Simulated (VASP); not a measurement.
# BP in VASP: notebook

Runs on BP. Level: PBE+D3(BJ). Tasks: single point.

Program: VASP 6.6.1. These are calculated values, not measurements. Logs are shortened: lines on timing, memory, paths and dates and some standing lists are left out, and cuts for length are marked.

## 1. The cell of the first run

The cell holds a slab with vacuum, 4 atoms: a = 3.206 Å, b = 3.206 Å, c = 17.500 Å, α = 90.00°, β = 90.00°, γ = 120.00°.

## 2. Single point, PBE+D3(BJ) (layers slid over each other)

INCAR

```
SYSTEM = BP
PREC = Accurate
ENCUT = 420
EDIFF = 1E-6
ISMEAR = 0
SIGMA = 0.05
LREAL = .FALSE.
LASPH = .TRUE.
NELM = 120
ALGO = Normal
ISIF = 2
LWAVE = .FALSE.
LCHARG = .TRUE.
LDIPOL = .TRUE.
IDIPOL = 3
DIPOL = 0.5 0.5 0.377
GGA = PE
IVDW = 12
LELF = .TRUE.
LVHAR = .TRUE.
LVACPOTAV = .TRUE.
NBANDS = 16
GGA_COMPAT = .FALSE.
NELMDL = -8
```

KPOINTS

```
regular mesh
0
G
  9 9 1
  0 0 0
```

POSCAR

```
BP
1.0
    3.2059829824      0.0000000000      0.0000000000
   -1.6029914912      2.7764627069      0.0000000000
    0.0000000000      0.0000000000     17.5000000000
B P
2 2
Direct
    0.3333333333      0.6666666667      0.2571428571
    0.5555555556      0.4444444444      0.4960000000
    0.6666666667      0.3333333333      0.2571428571
    0.2222222222      0.7777777778      0.4960000000
```

Potentials or basis: VASP PAW PBE potentials, release 64 (B, P).

Started as:

```
$ cat potpaw_PBE.64/B/POTCAR potpaw_PBE.64/P/POTCAR > POTCAR
$ mpirun -np 1 vasp_std > vasp.out
```

OUTCAR:

```text
SYSTEM = BP
   PREC = Accurate
   ENCUT = 420
   EDIFF = 1E-6
   ISMEAR = 0
   LREAL = .FALSE.
   LASPH = .TRUE.
   NELM = 120
   ISIF = 2
   GGA = PE
   IVDW = 12
   NELMDL = -8
 IVDW          = 12

 ion  position               nearest neighbor table
   1  0.333  0.667  0.257-   3 1.85   3 1.85   3 1.85
   2  0.556  0.444  0.496-   4 1.85   4 1.85   4 1.85
   3  0.667  0.333  0.257-   1 1.85   1 1.85   1 1.85
   4  0.222  0.778  0.496-   2 1.85   2 1.85   2 1.85

  LATTYP: Found a hexagonal cell.
 ALAT       =     3.2059829824
 C/A-ratio  =     5.4585442581

  Lattice vectors:

 A1 = (   3.2059829824,   0.0000000000,   0.0000000000)
 A2 = (  -1.6029914912,   2.7764627069,   0.0000000000)
 A3 = (   0.0000000000,   0.0000000000,  17.5000000000)

Analysis of symmetry for initial positions (statically):
=====================================================================
 Subroutine PRICEL returns:
 Original cell was already a primitive cell.

 Routine SETGRP: Setting up the symmetry group for a
 hexagonal supercell.

 Subroutine GETGRP returns: Found  4 space group operations
 (whereof  2 operations were pure point group operations)
 out of a pool of 24 trial point group operations.

The static configuration has the point symmetry C_1h.
 The point group associated with its full space group is C_2h.

Analysis of symmetry for dynamics (positions and initial velocities):
=====================================================================
 Subroutine PRICEL returns:
 Original cell was already a primitive cell.

 Routine SETGRP: Setting up the symmetry group for a
 hexagonal supercell.

 Subroutine GETGRP returns: Found  4 space group operations
 (whereof  2 operations were pure point group operations)
 out of a pool of 24 trial point group operations.

The dynamic configuration has the point symmetry C_1h.
 The point group associated with its full space group is C_2h.

 Subroutine INISYM returns: Found  4 space group operations
 (whereof  2 operations are pure point group operations),
 and found     1 'primitive' translations

----------------------------------------------------------------------------------------

                                     Primitive cell

  volume of cell :     155.7726

  direct lattice vectors                    reciprocal lattice vectors
     3.205982982  0.000000000  0.000000000     0.311916815  0.180085257  0.000000000
    -1.602991491  2.776462707  0.000000000     0.000000000  0.360170514  0.000000000
     0.000000000  0.000000000 17.500000000     0.000000000  0.000000000  0.057142857

  length of vectors
     3.205982982  3.205982982 17.500000000     0.360170514  0.360170514  0.057142857

  position of ions in fractional coordinates (direct lattice)
     0.333333333  0.666666667  0.257142857
     0.555555556  0.444444444  0.496000000
     0.666666667  0.333333333  0.257142857
     0.222222222  0.777777778  0.496000000

  ion indices of the primitive-cell ions
   primitive index   ion index
                 1           1
                 2           2
                 3           3
                 4           4

----------------------------------------------------------------------------------------

 KPOINTS: regular mesh

Automatic generation of k-mesh.
 Grid dimensions read from file:
 generate k-points for:    9    9    1

 Generating k-lattice:

  Cartesian coordinates                     Fractional coordinates (reciprocal lattice)
     0.034657424  0.020009473  0.000000000     0.111111111 -0.000000000  0.000000000
     0.000000000  0.040018946  0.000000000     0.000000000  0.111111111  0.000000000
     0.000000000  0.000000000  0.057142857     0.000000000  0.000000000  1.000000000

  Length of vectors
     0.040018946  0.040018946  0.057142857

  Shift w.r.t. Gamma in fractional coordinates (k-lattice)
     0.000000000  0.000000000  0.000000000

 Subroutine IBZKPT returns following result:
 ===========================================

 Found     25 irreducible k-points:

 Following reciprocal coordinates:
            Coordinates               Weight
  0.000000  0.000000  0.000000      1.000000
  0.111111 -0.000000  0.000000      4.000000
 -0.111111  0.111111  0.000000      2.000000
  0.222222 -0.000000  0.000000      4.000000
 -0.222222  0.222222  0.000000      2.000000
  0.333333 -0.000000  0.000000      4.000000
[... 16 lines left out ...]
 -0.222222 -0.444444  0.000000      4.000000
  0.444444  0.333333  0.000000      4.000000
   k-points           NKPTS =     25   k-points in BZ     NKDIM =     25   number of bands    NBANDS=     16
   number of dos      NEDOS =    301   number of ions     NIONS =      4
   total plane-waves  NPLWV =  69120
   dimension x,y,z NGX =    24 NGY =   24 NGZ =  120
   dimension x,y,z NGXF=    48 NGYF=   48 NGZF=  240
   ions per type =               2   2
   NGX,Y,Z   is equivalent  to a cutoff of  12.45, 12.45, 11.40 a.u.
   NGXF,Y,Z  is equivalent  to a cutoff of  24.89, 24.89, 22.80 a.u.
 SYSTEM =  BP
   PREC   = accura    normal or accurate (medium, high low for compatibility)
   ISTART =      0    job   : 0-new  1-cont  2-samecut
   ICHARG =      2    charge: 1-file 2-atom 10-const
   ISPIN  =      1    spin polarized calculation?
   LNONCOLLINEAR =      F non collinear calculations
   LSORBIT =      F    spin-orbit coupling
   LASPH  =      T    aspherical Exc in radial PAW
   ENCUT  =  420.0 eV  30.87 Ry    5.56 a.u.   5.36  5.36 29.24*2*pi/ulx,y,z
   NELM   =    120;   NELMIN=  2; NELMDL= -8     # of ELM steps
   EDIFF  = 0.1E-05   stopping-criterion for ELM
   LREAL  =      F    real-space projection
   EDIFFG = 0.1E-04   stopping-criterion for IOM
   NSW    =      0    number of steps for IOM
   IBRION =     -1    ionic relax: 0-MD 1-quasi-New 2-CG
   NFREE  =      0    steps in history (QN), initial steepest desc. (CG)
   ISIF   =      2    stress and relaxation
   ISYM   =      2    0-nonsym 1-usesym 2-fastsym
   POTIM  = 0.5000    time-step for ionic-motion
   TEBEG  =    0.0;   TEEND  =   0.0 temperature during run
   PSTRESS=    0.0 pullay stress
   NELECT =      16.0000    total number of electrons
   NUPDOWN=      -1.0000    fix difference up-down
   EMIN   =  10.00;   EMAX   =-10.00  energy-range for DOS
   EFERMI =   0.00;   METHOD = LEGACY
   ISMEAR =     0;   SIGMA  =   0.05  broadening in eV -4-tet -1-fermi 0-gaus
   EFERMI_NEDOS =   21; number of points for ismear=-14 and -15
   IALGO  =     38    algorithm
   IMIX   =      4    mixing-type and parameters
     AMIX     =   0.40;   BMIX     =  1.00
     AMIX_MAG =   1.60;   BMIX_MAG =  1.00
  volume/ion in A,a.u.               =      38.94       262.80
  Fermi-wavevector in a.u.,A,eV,Ry     =   0.766686  1.448827  7.997615  0.587808
  Thomas-Fermi vector in A             =   1.867079
   LORBIT       =      0    0 simple, 1 ext, 2 COOP (PROOUT), +10 PAW based schemes
   GGA     = PE    functional components
   LHFCALC =     F    Hartree Fock is set to
   AEXX    =    0.0000 exact exchange contribution
   IVDW    =    12    specifies the selected vdW correction
   LEPSILON=     F    determine dielectric tensor
   LRPA    =     F    only Hartree local field effects (RPA)
 non-spin polarized calculation
 Gauss-broadening in eV      SIGMA  =   0.05
  energy-cutoff  :      420.00
  volume of cell :      155.77
 maximum number of plane-waves:      3119
 NGX is ok and might be reduce to    24
   NGX = 11   NGY = 11   NGZ = 59

 dipolmoment           0.000000      0.000000      0.000030 electrons x Angstroem

 number of electron      16.0000000 magnetization

 dipolmoment           0.000000      0.000000     -0.000001 electrons x Angstroem

 Free energy of the ion-electron system (eV)
  ---------------------------------------------------
  ext. energy  EPLUGINS =         0.00000000
  ---------------------------------------------------
  free energy    TOTEN  =       -24.33437274 eV

  energy without entropy =      -24.33437274  energy(sigma->0) =      -24.33437274

 E-fermi :  -1.1794     XC(G=0):  -4.4440

 val. band max:       -1.4276962423   @ k =   0.3333   0.3333   0.0000
 cond. band min:      -0.6013305157   @ k =   0.3333   0.3333   0.0000
 fundamental gap:      0.8263657267
 Fermi energy:        -1.1793855045

 k-point     1 :       0.0000    0.0000    0.0000
  band No.  band energies     occupation
      1     -15.1860      2.00000
      2     -15.1160      2.00000
      3      -5.9257      2.00000
      4      -5.2889      2.00000
      5      -3.0910      2.00000
      6      -3.0879      2.00000
[... 8 lines left out ...]
     15       3.7552      0.00000
     16       4.1890      0.00000

 k-point     2 :       0.1111   -0.0000    0.0000
  band No.  band energies     occupation
      1     -14.9973      2.00000
      2     -14.9282      2.00000
      3      -5.7190      2.00000
      4      -5.0878      2.00000
      5      -4.0019      2.00000
      6      -3.9801      2.00000
[... 8 lines left out ...]
     15       4.0459      0.00000
     16       5.0418      0.00000

 k-point     3 :      -0.1111    0.1111    0.0000
  band No.  band energies     occupation
      1     -14.9974      2.00000
      2     -14.9281      2.00000
      3      -5.7191      2.00000
      4      -5.0876      2.00000
      5      -4.0020      2.00000
      6      -3.9799      2.00000
[... 8 lines left out ...]
     15       4.0455      0.00000
     16       5.0463      0.00000
[... 362 lines left out ...]
 k-point    23 :      -0.2222   -0.4444    0.0000
  band No.  band energies     occupation
      1     -12.1452      2.00000
      2     -12.1077      2.00000
      3      -9.2338      2.00000
      4      -9.2056      2.00000
      5      -7.0197      2.00000
      6      -6.9825      2.00000
[... 8 lines left out ...]
     15       6.3141      0.00000
     16       6.9102      0.00000

 k-point    24 :       0.4444    0.3333    0.0000
  band No.  band energies     occupation
      1     -12.1506      2.00000
      2     -12.1023      2.00000
      3      -9.2440      2.00000
      4      -9.1950      2.00000
      5      -7.0197      2.00000
      6      -6.9827      2.00000
[... 8 lines left out ...]
     15       6.1744      0.00000
     16       6.9333      0.00000

 [... further k-points ...]

------------------------ aborting loop because EDIFF is reached ----------------------------------------

 Edisp (eV)   -0.64217

 E8    (eV) :    -0.2398

  FORCE on cell =-STRESS in cart. coord.  units (eV):
  Direction    XX          YY          ZZ          XY          YZ          ZX
  --------------------------------------------------------------------------------------
  -------------------------------------------------------------------------------------
  Total      -0.24534    -0.22731    -0.28519     0.01562     0.01952    -0.03381
  in kB      -2.52343    -2.33795    -2.93331     0.16063     0.20076    -0.34772
  external pressure =       -2.60 kB  Pullay stress =        0.00 kB

 VOLUME and BASIS-vectors are now :
 -----------------------------------------------------------------------------
  energy-cutoff  :      420.00
  volume of cell :      155.77
      direct lattice vectors                 reciprocal lattice vectors
     3.205982982  0.000000000  0.000000000     0.311916815  0.180085257  0.000000000
    -1.602991491  2.776462707  0.000000000     0.000000000  0.360170514  0.000000000
     0.000000000  0.000000000 17.500000000     0.000000000  0.000000000  0.057142857

 POSITION                                       TOTAL-FORCE (eV/Angst)
 -----------------------------------------------------------------------------------
     -0.00000      1.85098      4.50000         0.005463     -0.003154      0.017963
      1.06866      1.23398      8.68000        -0.005463      0.003154     -0.017963
      1.60299      0.92549      4.50000         0.002626     -0.001516      0.045972
     -0.53433      2.15947      8.68000        -0.002626      0.001516     -0.045972
 -----------------------------------------------------------------------------------
    total drift:                                0.000000     -0.000000     -0.000027

  FREE ENERGIE OF THE ION-ELECTRON SYSTEM (eV)
  ---------------------------------------------------
  free  energy   TOTEN  =       -24.9765458080 eV

  energy  without entropy=      -24.9765458080  energy(sigma->0) =      -24.97654581

 vacuum level on the upper side and lower side of the slab         3.686         3.686
```

It took 75 s on 1 thread of Intel Xeon 8481C, shared host; peak memory 0.26 GiB.

What came out:

```
Free energy                : -24.9765 eV
Largest force              : 0.046 eV/Å
Band gap on the k mesh     : 0.83 eV
Dispersion energy per atom : -0.161 eV
```

Forces in eV/Å, atoms in the order of the input:
```
B    0.005 -0.003  0.018
B   -0.005  0.003 -0.018
P    0.003 -0.002  0.046
P   -0.003  0.002 -0.046
```

Levels at points of the mesh, in eV from the valence-band top:
```
           k point  band 6  band 7  band 8  band 9  band 10  band 11
(0.00, 0.00, 0.00)   -1.66   -1.65   -1.65    3.62     4.48     4.66
```

Caveat: the cell differs from its parent crystal (layers slid over each other).

## 3. Single point, PBE+D3(BJ) (layers slid over each other)

INCAR

```
SYSTEM = BP
PREC     = Accurate       ! precision mode
ENCUT    = 420            ! plane-wave cutoff, eV
EDIFF    = 1E-6           ! SCF threshold, eV
ISMEAR   = 0              ! smearing method
SIGMA    = 0.05           ! smearing width, eV
LREAL    = .FALSE.        ! projectors in reciprocal space
LASPH    = .TRUE.         ! aspherical terms in the spheres
NELM     = 120            ! most SCF steps
ALGO     = Normal         ! electronic algorithm
ISIF     = 2              ! what is computed and relaxed
LWAVE    = .FALSE.        ! write WAVECAR
LCHARG   = .FALSE.        ! write CHGCAR
LDIPOL   = .TRUE.       
IDIPOL   = 3            
DIPOL    = 0.5 0.5 0.357
GGA      = PE             ! functional
IVDW     = 12             ! dispersion correction
NBANDS   = 16             ! bands
GGA_COMPAT= .FALSE.      
NELMDL   = -8
```

KPOINTS is that of step 2.

POSCAR

```
BP
1.0
    3.2059829824      0.0000000000      0.0000000000
   -1.6029914912      2.7764627069      0.0000000000
    0.0000000000      0.0000000000     17.5000000000
B P
2 2
Direct
    0.3333333333      0.6666666667      0.2571428571
    0.4444444444      0.5555555556      0.4571428571
    0.6666666667      0.3333333333      0.2571428571
    0.1111111111      0.8888888889      0.4571428571
```

Potentials or basis: VASP PAW PBE potentials, release 64 (B, P).

Started as:

```
$ cat potpaw_PBE.64/B/POTCAR potpaw_PBE.64/P/POTCAR > POTCAR
$ mpirun -np 1 vasp_std > vasp.out
```

Wall time 36 s (1 thread of Intel Xeon (Emerald Rapids), shared host); peak memory 0.26 GiB.

Results (log left out):

```yaml
Free_energy: -25.0151 eV
Largest_force: 0.046 eV/Å
Band_gap_on_the_k_mesh: 0.58 eV
Dispersion_energy_per_atom: -0.182 eV
```

Forces on the atoms (eV/Å):
```
B    0.014 -0.008 -0.012
B   -0.014  0.008  0.012
P    0.031 -0.018 -0.029
P   -0.031  0.018  0.029
```

Levels at points of the mesh, in eV from the valence-band top:
```
           k point  band 4  band 5  band 6  band 7  band 8  band 9  band 10  band 11  band 12  band 13
(0.00, 0.00, 0.00)   -3.38   -1.65   -1.63   -1.62   -1.60    3.87     4.65     4.65     4.68     4.72
```

Caveat: the cell differs from its parent crystal (layers slid over each other); semilocal functionals underestimate gaps, and a narrow one can read as zero.

(Continued in part 2 of 2.)
